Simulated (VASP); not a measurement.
**Cr: electric field gradients with LDA**

Cr:

```
Cr
1.0
    -1.44195    1.44195    1.44195
     1.44195   -1.44195    1.44195
     1.44195    1.44195   -1.44195
Cr
1
Cartesian
  0.0000 0.0000 0.0000
```

```json
{
  "Program": "VASP 6.6.1",
  "Task": "electric field gradients",
  "Functional": "LDA",
  "Potentials or basis": "VASP PAW LDA potentials, release 64 (Cr_pv)",
  "Cutoff": "520 eV",
  "k mesh": "22 × 22 × 22",
  "Occupations": "gaussian, width 0.05 eV",
  "Spin": "no spin polarisation",
  "Dipole correction": "no",
  "Further INCAR settings": "ALGO = Fast; EDIFF = 1e-08; NBANDS = 12"
}
```

The pressure is -24.5 GPa and the band gap on the k mesh is zero (band 6 reaches 12.60 eV, above the bottom of band 7 at 9.38 eV).

Levels at points of the mesh, in eV from the Fermi level:
```csv
k point,band 2,band 3,band 4,band 5,band 6,band 7,band 8,band 9,band 10,band 11
"(0.00, 0.00, 0.00)",-42.39,-42.39,-7.66,-0.88,-0.88,-0.88,1.02,1.02,5.31,22.05
"(0.50, 0.00, 0.00)",-42.66,-42.39,-4.26,-2.34,1.03,1.11,1.34,2.71,5.31,9.50
"(0.50, 0.50, 0.50)",-42.97,-42.97,-4.13,-4.13,2.34,2.34,2.34,5.31,10.27,10.27
```

Run time: 80 s on 1 thread of AMD EPYC 7R43 64-Core Processor (Zen 3) (shared host), peak memory 0.12 GiB.

Caveat: without QUAD_EFG the Cq values of the log hold for a quadrupole moment of 1 mb, not for the nuclei; the run has no spin polarisation. Spin polarisation is off, so any magnetic state and its effect on volume and gap are missing.
